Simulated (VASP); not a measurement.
SiBF7: single point with PBE

System: SiBF7.

```
B F Si
1.0
     8.08248    0.00000    0.00000
     0.00000    8.08248    0.00000
     0.00000    0.00000    8.08248
B F Si
3 21 3
Direct
  0.76806 0.01108 0.48472
  0.67858 0.54587 0.52573
  0.30892 0.81751 0.30367
  0.73425 0.01046 0.65480
  0.91890 0.97604 0.43821
  0.63890 0.05022 0.38129
  0.70663 0.61628 0.38346
  0.72546 0.38394 0.54590
  0.58414 0.62393 0.63915
  0.42647 0.70949 0.33390
  0.16250 0.76635 0.23391
  0.32806 0.97416 0.32391
  0.46988 0.39197 0.18609
  0.21918 0.23531 0.06556
  0.37740 0.42534 0.87692
  0.52504 0.16864 0.97601
  0.26732 0.83546 0.95353
  0.93185 0.86858 0.97894
  0.12170 0.08023 0.82841
  0.09074 0.78133 0.68786
  0.01471 0.58144 0.89717
  0.72287 0.65779 0.06912
  0.80603 0.36224 0.94123
  0.95851 0.46097 0.18441
  0.40084 0.31513 0.02717
  0.09626 0.88762 0.85287
  0.86513 0.53201 0.02645
```

- Program: VASP 6.6.1
- Task: single point
- Functional: PBE
- Potentials or basis: VASP PAW PBE potentials, release 64 (B, F, Si)
- Cutoff: 520 eV
- k mesh: 1 × 1 × 1
- Occupations: fermi-dirac, width 0.02 eV
- Spin: no spin polarisation
- Dipole correction: no
- Further INCAR settings: LREAL = Auto; ALGO = Normal; EDIFF = 1e-07; NBANDS = 103

```json
{"Pressure": "-0.6 GPa", "Largest force": "4.658 eV/Å"}
```

Forces on the atoms (eV/Å):
```
B   -2.371  0.774  1.590
B   -0.966 -1.756  0.802
B   -1.883 -1.309 -1.544
F    0.446 -0.112 -2.154
F    0.215 -0.040 -0.483
F    1.875 -0.512  1.006
F    0.836  0.487 -0.296
F   -0.282  1.586  0.188
F    0.889 -0.500 -0.282
F   -0.122 -0.205  0.196
F    0.984 -0.037  1.149
F    0.228  1.626  0.525
F    0.674  1.203  1.535
F    1.457  0.831  0.273
F   -0.105  2.009 -1.861
F   -0.541  0.405  0.190
F   -1.571  0.274 -1.291
F    1.973  0.519 -1.780
F   -0.489 -0.394 -0.918
F   -0.161  0.745 -0.099
F   -1.241 -0.091  1.027
F    0.065 -0.288 -0.467
F   -0.687  0.892  0.034
F   -0.232  0.715  0.255
Si  -1.426 -4.429  0.224
Si   0.541 -0.414  2.863
Si   1.892 -1.979 -0.681
```

Stress tensor (GPa, compression positive):
```
-2.72  1.05  0.78
 1.05  0.75 -0.68
 0.78 -0.68  0.25
```

Levels at points of the mesh, in eV from the Fermi level:
| k point | band 82 | band 83 | band 84 | band 85 | band 86 | band 87 |
| --- | --- | --- | --- | --- | --- | --- |
| (0.00, 0.00, 0.00) | -0.66 | -0.59 | -0.53 | 6.51 | 7.98 | 8.14 |

It took 55 s on 1 thread of AMD EPYC 7R13 Processor (Zen 3) (shared host), peak memory 0.42 GiB.

Caveat: the k points lie up to 0.78 Å⁻¹ apart.
